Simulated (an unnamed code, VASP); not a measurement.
GaO: VASP beside the unnamed code

```
Ga O
1.0
     3.07483    0.00000    0.00000
    -1.53741    2.66288    0.00000
     0.00000    0.00000   13.07726
Ga O
4 4
Direct
  0.33333 0.66667 0.42500
  0.33333 0.66667 0.57500
  0.00000 0.00000 0.07500
  0.00000 0.00000 0.92500
  0.66667 0.33333 0.15000
  0.66667 0.33333 0.85000
  0.00000 0.00000 0.35000
  0.00000 0.00000 0.65000
```

Alike in both runs: task single point; functional PBEsol; k mesh 6 × 6 × 2; occupations gaussian, width 0.1 eV; no spin polarisation.

|  | VASP | unnamed code |
| --- | --- | --- |
| version | VASP 6.6.1 | unnamed code |
| potentials or method | VASP PAW PBE potentials, release 64 (Ga_d, O_h) | scalar-relativistic, plane waves, PAW |
| plane-wave cutoff (eV) | 1340 | 420 |
| valence electrons in the cell | 76 | 76 |

VASP gave:

- gap on the k mesh at the Fermi level (eV): 1.67
- least direct gap on the mesh (eV): 1.95
- pressure (GPa): 4.5
- traceless stress, the component that is largest in VASP (GPa): 30.98
- rms of the force components (eV/Å): 4.721

**Question.** What did the unnamed code give for the same quantities?

**Answer.** gap on the k mesh at the Fermi level (eV): 1.68; least direct gap on the mesh (eV): 1.94; pressure (GPa): 3.7; traceless stress, the component that is largest in VASP (GPa): 29.85; rms of the force components (eV/Å): 4.589.

VASP's potentials were made for PBE, not for PBEsol. Atom by atom the forces differ by 0.137 eV/Å (rms over components).

Time and hardware:

- unnamed code: 1.9 s of wall time on 2 threads of an Intel Xeon 6975P-C (Granite Rapids), started by `dft run input.yaml --threads 2 --pin off --max-ram 7168MiB --backend cpu --events-out ev --progress --plain --runs-dir out`.

Each time is that of a single run on a shared host, so it is rough. A time includes anything else that the run computed. The unnamed code was a development build.
